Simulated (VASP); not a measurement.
# Si7Ge (P1) in VASP: single point with r2SCAN

Aim: the single point of Si7Ge with r2SCAN.

Everything below comes from runs of VASP 6.6.1. Logs are shortened: lines on timing, memory, paths and dates and some standing lists are left out, and cuts for length are marked.

### Step 1. The cell of the first run

The typed cell holds 8 atoms: a = 5.536 Å, b = 5.438 Å, c = 5.401 Å, α = 87.65°, β = 88.50°, γ = 92.68°.

### Step 2. Single point, r2SCAN (atoms moved at random and the cell strained at random)

POSCAR reads:

```
Si7Ge
1.0
    5.5338532575     -0.1290362068      0.0728817733
   -0.1290362068      5.4354750400      0.1120356442
    0.0728817733      0.1120356442      5.3995237220
Si Ge
7 1
Direct
    0.2517662582      0.2332024265      0.2688788387
   -0.0138001150      0.5082026123      0.4782103210
    0.5095650343      0.4981049235      0.0140792784
    0.4991806899      0.0076725324      0.5108382739
    0.7457637841      0.2685432586      0.7516457219
    0.7553348711      0.7325211239      0.2440963593
    0.2495388817      0.7462298330      0.7396111617
    0.0026505957      0.0055232898     -0.0073599550
```

INCAR.step1 reads:

```
ALGO = Normal
EDIFF = 1E-5
ENCUT = 550
GGA = PE
GGA_COMPAT = False
ISMEAR = 0
LASPH = True
LCHARG = False
LREAL = False
LWAVE = True
NBANDS = 31
NELM = 120
PREC = Accurate
SIGMA = 0.05
```

INCAR.step2 reads:

```
ALGO = Normal
EDIFF = 1E-6
ENCUT = 550
GGA_COMPAT = False
ISIF = 2
ISMEAR = 0
ISTART = 1
LASPH = True
LCHARG = False
LMIXTAU = True
LREAL = False
LWAVE = False
METAGGA = R2SCAN
NBANDS = 31
NELM = 120
PREC = Accurate
SIGMA = 0.05
```

KPOINTS reads:

```
k-points
0
Gamma
  6 6 6
```

Potentials or basis: VASP PAW PBE potentials, release 64 (Si, Ge_d).

On the command line:

```console
$ cat potpaw_PBE.64/Si/POTCAR potpaw_PBE.64/Ge_d/POTCAR > POTCAR
$ cp INCAR.step1 INCAR
$ mpirun -np 1 vasp_std > vasp.out
$ cp INCAR.step2 INCAR
$ mpirun -np 1 vasp_std > vasp.out
```

OUTCAR:

```text
EDIFF = 1E-6
   ENCUT = 550
   ISIF = 2
   ISMEAR = 0
   ISTART = 1
   LASPH = True
   LREAL = False
   METAGGA = R2SCAN
   NELM = 120
   PREC = Accurate

 ion  position               nearest neighbor table
   1  0.252  0.233  0.269-   4 2.28   3 2.36   8 2.40   2 2.44
   2  0.986  0.508  0.478-   6 2.20   5 2.29   7 2.42   1 2.44
   3  0.510  0.498  0.014-   6 2.25   5 2.34   1 2.36   7 2.49
   4  0.499  0.008  0.511-   7 2.25   1 2.28   5 2.37   6 2.57
   5  0.746  0.269  0.752-   2 2.29   3 2.34   4 2.37   8 2.43
   6  0.755  0.733  0.244-   2 2.20   3 2.25   8 2.34   4 2.57
   7  0.250  0.746  0.740-   4 2.25   2 2.42   8 2.44   3 2.49
   8  0.003  0.006  0.993-   6 2.34   1 2.40   5 2.43   7 2.44

  LATTYP: Found a triclinic cell.
 ALAT       =     9.5158306474
 B/A-ratio  =     1.2916960938
 C/A-ratio  =     0.5817502904
 COS(alpha) =     0.0023146662
 COS(beta)  =     0.5698879029
 COS(gamma) =     0.7839139413

  Lattice vectors:

 A1 = (   5.4776988240,   5.4184744774,   5.5844411395)
 A2 = (   0.0167273398,   5.6595463284,  10.9110830882)
 A3 = (   5.5338532575,  -0.1290362068,   0.0728817733)

Analysis of symmetry for initial positions (statically):
=====================================================================
 Subroutine PRICEL returns:
 Original cell was already a primitive cell.

 Routine SETGRP: Setting up the symmetry group for a
 triclinic supercell.

 Subroutine GETGRP returns: Found  1 space group operations
 (whereof  1 operations were pure point group operations)
 out of a pool of  2 trial point group operations.

The static configuration has the point symmetry C_1 .

Analysis of symmetry for dynamics (positions and initial velocities):
=====================================================================
 Subroutine PRICEL returns:
 Original cell was already a primitive cell.

 Routine SETGRP: Setting up the symmetry group for a
 triclinic supercell.

 Subroutine GETGRP returns: Found  1 space group operations
 (whereof  1 operations were pure point group operations)
 out of a pool of  2 trial point group operations.

The dynamic configuration has the point symmetry C_1 .

 Subroutine INISYM returns: Found  1 space group operations
 (whereof  1 operations are pure point group operations),
 and found     1 'primitive' translations

----------------------------------------------------------------------------------------

                                     Primitive cell

  volume of cell :     162.2226

  direct lattice vectors                    reciprocal lattice vectors
     5.533853257 -0.129036207  0.072881773     0.180840568  0.004345261 -0.002531113
    -0.129036207  5.435475040  0.112035644     0.004345261  0.184159685 -0.003879812
     0.072881773  0.112035644  5.399523722    -0.002531113 -0.003879812  0.185316187

  length of vectors
     5.535837242  5.438160648  5.401177664     0.180910472  0.184251795  0.185374078

  position of ions in fractional coordinates (direct lattice)
     0.251766258  0.233202427  0.268878839
     0.986199885  0.508202612  0.478210321
     0.509565034  0.498104924  0.014079278
     0.499180690  0.007672532  0.510838274
     0.745763784  0.268543259  0.751645722
     0.755334871  0.732521124  0.244096359
     0.249538882  0.746229833  0.739611162
     0.002650596  0.005523290  0.992640045

  ion indices of the primitive-cell ions
   primitive index   ion index
                 1           1
                 2           2
                 3           3
                 4           4
                 5           5
                 6           6
                 7           7
                 8           8

----------------------------------------------------------------------------------------

 KPOINTS: k-points

Automatic generation of k-mesh.
 Grid dimensions read from file:
 generate k-points for:    6    6    6

 Generating k-lattice:

  Cartesian coordinates                     Fractional coordinates (reciprocal lattice)
     0.030140095  0.000724210 -0.000421852     0.166666667 -0.000000000  0.000000000
     0.000724210  0.030693281 -0.000646635    -0.000000000  0.166666667  0.000000000
    -0.000421852 -0.000646635  0.030886031     0.000000000 -0.000000000  0.166666667

  Length of vectors
     0.030151745  0.030708632  0.030895680

  Shift w.r.t. Gamma in fractional coordinates (k-lattice)
     0.000000000  0.000000000  0.000000000

 Subroutine IBZKPT returns following result:
 ===========================================

 Found    112 irreducible k-points:

 Following reciprocal coordinates:
            Coordinates               Weight
  0.000000  0.000000  0.000000      1.000000
  0.166667 -0.000000  0.000000      2.000000
  0.333333 -0.000000  0.000000      2.000000
  0.500000  0.000000  0.000000      1.000000
 -0.000000  0.166667  0.000000      2.000000
  0.166667  0.166667  0.000000      2.000000
[... 16 lines left out ...]
  0.333333 -0.000000  0.166667      2.000000
  0.500000  0.000000  0.166667      2.000000
 [... further k-points ...]
   k-points           NKPTS =    112   k-points in BZ     NKDIM =    112   number of bands    NBANDS=     31
   number of dos      NEDOS =    301   number of ions     NIONS =      8
   total plane-waves  NPLWV =  74088
   dimension x,y,z NGX =    42 NGY =   42 NGZ =   42
   dimension x,y,z NGXF=    84 NGYF=   84 NGZF=   84
   ions per type =               7   1
   NGX,Y,Z   is equivalent  to a cutoff of  12.61, 12.84, 12.93 a.u.
   NGXF,Y,Z  is equivalent  to a cutoff of  25.23, 25.68, 25.85 a.u.
 SYSTEM =  unknown system
   PREC   = accura    normal or accurate (medium, high low for compatibility)
   ISTART =      1    job   : 0-new  1-cont  2-samecut
   ICHARG =      0    charge: 1-file 2-atom 10-const
   ISPIN  =      1    spin polarized calculation?
   LNONCOLLINEAR =      F non collinear calculations
   LSORBIT =      F    spin-orbit coupling
   LASPH  =      T    aspherical Exc in radial PAW
   ENCUT  =  550.0 eV  40.42 Ry    6.36 a.u.  10.59 10.40 10.33*2*pi/ulx,y,z
   NELM   =    120;   NELMIN=  2; NELMDL=  0     # of ELM steps
   EDIFF  = 0.1E-05   stopping-criterion for ELM
   LREAL  =      F    real-space projection
   EDIFFG = 0.1E-04   stopping-criterion for IOM
   NSW    =      0    number of steps for IOM
   IBRION =     -1    ionic relax: 0-MD 1-quasi-New 2-CG
   NFREE  =      0    steps in history (QN), initial steepest desc. (CG)
   ISIF   =      2    stress and relaxation
   ISYM   =      2    0-nonsym 1-usesym 2-fastsym
   POTIM  = 0.5000    time-step for ionic-motion
   TEBEG  =    0.0;   TEEND  =   0.0 temperature during run
   PSTRESS=    0.0 pullay stress
   NELECT =      42.0000    total number of electrons
   NUPDOWN=      -1.0000    fix difference up-down
   EMIN   =  10.00;   EMAX   =-10.00  energy-range for DOS
   EFERMI =   0.00;   METHOD = LEGACY
   ISMEAR =     0;   SIGMA  =   0.05  broadening in eV -4-tet -1-fermi 0-gaus
   EFERMI_NEDOS =   21; number of points for ismear=-14 and -15
   IALGO  =     38    algorithm
   IMIX   =      4    mixing-type and parameters
     AMIX     =   0.40;   BMIX     =  1.00
     AMIX_MAG =   1.60;   BMIX_MAG =  1.00
  volume/ion in A,a.u.               =      20.28       136.84
  Fermi-wavevector in a.u.,A,eV,Ry     =   1.043408  1.971755 14.812666  1.088700
  Thomas-Fermi vector in A             =   2.178116
   LORBIT       =      0    0 simple, 1 ext, 2 COOP (PROOUT), +10 PAW based schemes
   METAGGA = R2SCAN    functional components
   LHFCALC =     F    Hartree Fock is set to
   AEXX    =    0.0000 exact exchange contribution
   IVDW    =     0    specifies the selected vdW correction
   LEPSILON=     F    determine dielectric tensor
   LRPA    =     F    only Hartree local field effects (RPA)
 non-spin polarized calculation
 Gauss-broadening in eV      SIGMA  =   0.05
  energy-cutoff  :      550.00
  volume of cell :      162.22
 maximum number of plane-waves:      4780
   NGX = 21   NGY = 21   NGZ = 21

 number of electron      41.9999993 magnetization

 Free energy of the ion-electron system (eV)
  ---------------------------------------------------
  ext. energy  EPLUGINS =         0.00000000
  ---------------------------------------------------
  free energy    TOTEN  =       -74.50759153 eV

  energy without entropy =      -74.50735992  energy(sigma->0) =      -74.50747573

 E-fermi :   5.8991     XC(G=0): -10.0085

 val. band max:        5.8817476323   @ k =   0.0000   0.0000   0.0000
 cond. band min:       5.9164667198   @ k =   0.0000   0.0000   0.0000
 fundamental gap:      0.0347190875
 Fermi energy:         5.8991096027

 k-point     1 :       0.0000    0.0000    0.0000
  band No.  band energies     occupation
      1     -19.1608      2.00000
      2     -19.1522      2.00000
      3     -19.1488      2.00000
      4     -19.1250      2.00000
      5     -19.1230      2.00000
      6      -7.0599      2.00000
[... 23 lines left out ...]
     30       8.4098      0.00000
     31       9.7610      0.00000

 k-point     2 :       0.1667   -0.0000    0.0000
  band No.  band energies     occupation
      1     -19.1608      2.00000
      2     -19.1522      2.00000
      3     -19.1488      2.00000
      4     -19.1250      2.00000
      5     -19.1230      2.00000
      6      -6.9383      2.00000
[... 23 lines left out ...]
     30       8.9886      0.00000
     31      10.2263      0.00000

 k-point     3 :       0.3333   -0.0000    0.0000
  band No.  band energies     occupation
      1     -19.1608      2.00000
      2     -19.1522      2.00000
      3     -19.1488      2.00000
      4     -19.1249      2.00000
      5     -19.1229      2.00000
      6      -6.5792      2.00000
[... 703 lines left out ...]
     30      10.3792      0.00000
     31      10.6360      0.00000

 k-point    24 :       0.5000    0.0000    0.1667
  band No.  band energies     occupation
      1     -19.1609      2.00000
      2     -19.1522      2.00000
      3     -19.1488      2.00000
      4     -19.1249      2.00000
      5     -19.1229      2.00000
      6      -6.0035      2.00000
[... 23 lines left out ...]
     30      10.5494      0.00000
     31      10.8976      0.00000

 [... further k-points ...]

------------------------ aborting loop because EDIFF is reached ----------------------------------------

  FORCE on cell =-STRESS in cart. coord.  units (eV):
  Direction    XX          YY          ZZ          XY          YZ          ZX
  --------------------------------------------------------------------------------------
  -------------------------------------------------------------------------------------
  Total        0.3611044      2.0506840      2.7391605      4.0475911     -4.8573421     -0.7915146
  in kB        3.5664162     20.2534033     27.0530819     39.9756835    -47.9731189     -7.8173256
  external PRESSURE =      16.9576338 kB  Pullay stress =       0.0000000 kB

 VOLUME and BASIS-vectors are now :
 -----------------------------------------------------------------------------
  energy-cutoff  :      550.00
  volume of cell :      162.22
      direct lattice vectors                 reciprocal lattice vectors
     5.533853257 -0.129036207  0.072881773     0.180840568  0.004345261 -0.002531113
    -0.129036207  5.435475040  0.112035644     0.004345261  0.184159685 -0.003879812
     0.072881773  0.112035644  5.399523722    -0.002531113 -0.003879812  0.185316187

 POSITION                                       TOTAL-FORCE (eV/Angst)
 -----------------------------------------------------------------------------------
      1.38274      1.26520      1.49629        -0.534365      1.009702     -0.666072
      5.42676      2.68864      2.71092         2.071705     -0.958011      1.218066
      2.75661      2.64326      0.16896        -1.452185     -0.237589     -1.010939
      2.79863      0.03452      2.79552         1.306147     -0.605222     -0.486776
      4.14708      1.44764      4.14297        -0.105705     -0.698151      0.216709
      4.10318      3.91148      1.45512        -1.227895      2.263919      0.193256
      1.33853      4.10678      4.09534        -0.362003     -0.715358      0.917760
      0.08630      0.14089      5.36060         0.304301     -0.059290     -0.382005
 -----------------------------------------------------------------------------------
    total drift:                                0.003910     -0.000601      0.003524

  FREE ENERGIE OF THE ION-ELECTRON SYSTEM (eV)
  ---------------------------------------------------
  free  energy   TOTEN  =       -74.5075915298 eV

  energy  without entropy=      -74.5073599214  energy(sigma->0) =      -74.50747573
```

Wall time 14 min (1 thread of Intel Xeon 6975P-C (Granite Rapids), shared host); peak memory 0.62 GiB.

What came out:

| Item | Value |
| --- | --- |
| Free energy | -74.5076 eV |
| Pressure | 1.7 GPa |
| Largest force | 2.587 eV/Å |
| Band gap on the k mesh | 0.03 eV |

Forces on the atoms (eV/Å):
```
Si  -0.534  1.010 -0.666
Si   2.072 -0.958  1.218
Si  -1.452 -0.238 -1.011
Si   1.306 -0.605 -0.487
Si  -0.106 -0.698  0.217
Si  -1.228  2.264  0.193
Si  -0.362 -0.715  0.918
Ge   0.304 -0.059 -0.382
```

Caveat: the cell differs from its parent crystal (atoms moved at random and the cell strained at random); the PAW data sets were made with another functional, which shifts forces and pressure a little. A k mesh can miss the band edges.
